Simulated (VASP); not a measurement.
Here is a VASP 6.6.1 calculation.

INCAR

```
PREC = Accurate
ENCUT = 500
EDIFF = 1E-6
ISMEAR = 0
SIGMA = 0.1
LREAL = False
LASPH = True
NELM = 120
ALGO = Normal
ISIF = 2
LWAVE = False
LCHARG = False
GGA = CA
NBANDS = 16
GGA_COMPAT = False
```

File KPOINTS:

```
Automatic mesh
0
Gamma
  10 10 10
```

File POSCAR:

```
GaSb
1.0
    0.0000000000      3.0064619114      3.0406121439
    3.0064619114      0.0000000000      3.0406121439
    3.0064619114      3.0064619114      0.0000000000
Ga Sb
1 1
Direct
    0.0000000000      0.0000000000      0.0000000000
    0.2500000000      0.2500000000      0.2500000000
```

Potentials or basis: VASP PAW LDA potentials, release 64 (Ga_d, Sb).

Command:

```console
$ cat potpaw_LDA.64/Ga_d/POTCAR potpaw_LDA.64/Sb/POTCAR > POTCAR
$ mpirun -np 1 vasp_std > vasp.out
```

Q: Estimate the pressure.

A: 0.6 GPa.

Q: Predict the band gap on the k mesh.

A: 0.14 eV.

Stress tensor (GPa, compression positive):
```
0.74 0.00 0.00
0.00 0.74 0.00
0.00 0.00 0.20
```

Caveat: the cell differs from its parent crystal (strained cell); semilocal functionals underestimate gaps, and a narrow one can read as zero; spin-orbit coupling is left out, which moves the levels of the heavy elements. A k mesh can miss the band edges.

Time and hardware: the LDA single point behind this (2 atoms in its input) took 55 s of wall time on one MPI rank of Intel Xeon 8481C. The host was shared with other jobs.
